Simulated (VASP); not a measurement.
Here is a VASP 6.6.1 calculation.

File INCAR:

```
SYSTEM = Ta
ALGO = Normal ; DIPOL = 0.5 0.5 0.293
EDIFF = 1E-6 ; ENCUT = 400
GGA = PE ; GGA_COMPAT = .False.
IDIPOL = 3 ; ISIF = 2
ISMEAR = 0 ; IVDW = 12
LASPH = .True. ; LCHARG = .False.
LDIPOL = .True. ; LREAL = .False.
LWAVE = .False. ; NBANDS = 42
NELM = 120 ; NELMDL = -8
PREC = Accurate ; SIGMA = 0.1
```

KPOINTS

```
k-points
0
Gamma
  6 6 1
  0 0 0
```

POSCAR

```
Ta
1.0
    4.6456887174      0.0000000000      0.0000000000
   -2.3228443587      4.0232844473      0.0000000000
    0.0000000000      0.0000000000     21.4864858301
Ta
6
Direct
    0.6666666667      0.3333333333      0.1861635277
    0.3333333333      0.6666666667      0.2302981175
    0.0000000000      0.0000000000      0.2744327073
    0.6666666667      0.3333333333      0.3174995567
    0.3333333333      0.6666666667      0.3562983190
    0.0000000000      0.0000000000      0.3949685350
```

Potentials or basis: VASP PAW PBE potentials, release 64 (Ta_pv).

Launch:

```sh
$ cat potpaw_PBE.64/Ta_pv/POTCAR > POTCAR
$ mpirun -np 1 vasp_std > vasp.out
```

(1) Predict the dispersion energy per atom.

(2) Predict the largest force.

## Answers

(1) -0.374 eV.

(2) 1.876 eV/Å.

Cost: the PBE+D3(BJ) single point behind this (6 atoms in its input) needed 5.6 min of wall time on one MPI rank of Intel Xeon 8481C. The host was shared with other jobs, which can slow a run.
